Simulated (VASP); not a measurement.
Here is a VASP 6.6.1 calculation.

INCAR

```
SYSTEM = Cd
PREC     = Accurate       ! precision mode
ENCUT    = 520            ! plane-wave cutoff, eV
EDIFF    = 1E-6           ! SCF threshold, eV
ISMEAR   = -1             ! smearing method
SIGMA    = 0.1            ! smearing width, eV
LREAL    = .FALSE.        ! projectors in reciprocal space
LASPH    = .TRUE.         ! aspherical terms in the spheres
NELM     = 60             ! most SCF steps
ALGO     = Normal         ! electronic algorithm
ISIF     = 2              ! what is computed and relaxed
LWAVE    = .FALSE.        ! write WAVECAR
LCHARG   = .TRUE.         ! write CHGCAR
GGA      = PE             ! functional
LELF     = .TRUE.         ! ELF
LVHAR    = .TRUE.       
NBANDS   = 12             ! bands
```

KPOINTS

```
regular mesh
0
G
  15 15 15
  0 0 0
```

File POSCAR:

```
Cd
1.0
   -1.6718887137      1.6718887137      1.6718887137
    1.6718887137     -1.6718887137      1.6718887137
    1.6718887137      1.6718887137     -1.6718887137
Cd
1
Direct
    0.0000000000      0.0000000000      0.0000000000
```

Potentials or basis: VASP PAW PBE potentials, release 64 (Cd).

The run is started by

```console
$ cat potpaw_PBE.64/Cd/POTCAR > POTCAR
$ mpirun -np 1 vasp_std > vasp.out
```

(1) What does it give for the band gap on the k mesh?

(2) Estimate the pressure.

Results:

(1) zero (bands 6 and 7 overlap by 3.57 eV).

(2) 16.9 GPa.

Caveat: the cell stands under pressure.

Run time: the PBE single point behind this took 9.4 s on one MPI rank of Intel Xeon Platinum 8488C (Sapphire Rapids). The host was shared, so the time is rough.
